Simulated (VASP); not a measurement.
Runs of VASP 6.6.1 on LiCa. The structure is that of space group Pm-3m (No. 221), or close to it. The cells are those of the table. 

```tsv
task	cell	k mesh	cutoff (eV)	gap on the mesh (eV)	pressure (GPa)	relaxed volume (Å³/atom)
relaxation of cell and atoms	relaxed from a = 3.460 Å, 2 atoms	6 × 6 × 6	600	none	0.0	30.66
single point	a = 3.460 Å, 2 atoms	6 × 6 × 6	520	none	-	-
relaxation of cell and atoms	relaxed from a = 3.955 Å, 2 atoms	14 × 14 × 14	600	none	0.0	(a)
single point	a = 3.955 Å, 2 atoms	6 × 6 × 6	520	none	-	-
single point	a = 3.975 Å, 2 atoms	14 × 14 × 14	520	none	-	-
```

Alike in all rows: level PBE; potentials or basis VASP PAW PBE potentials, release 64 (Li_sv, Ca_sv); no spin polarisation; smearing gaussian 0.1 eV.

Problem. Estimate the missing entries.

Solution. (a) 31.40.

Caveats: the cutoff is under 1.25 times the usual one of these potentials, so pressure, stress and relaxed cells hold a basis-set (Pulay) error; the volume moved by over 15 % at a fixed basis, so the end points are rough (at least some runs).

A gap of «none» marks levels without a gap at the run's occupations.

Wall time of the runs with 2 atoms in the input: PBE single point (3 runs), 4.6 to 38 s each; PBE cell relaxation (2 runs), 34 to 71 s each. They ran on one MPI rank of Intel Xeon 8481C. Launch command: `mpirun -np 1 vasp_std > vasp.out`. This isn't a like-for-like benchmark. The hosts were shared with other jobs.
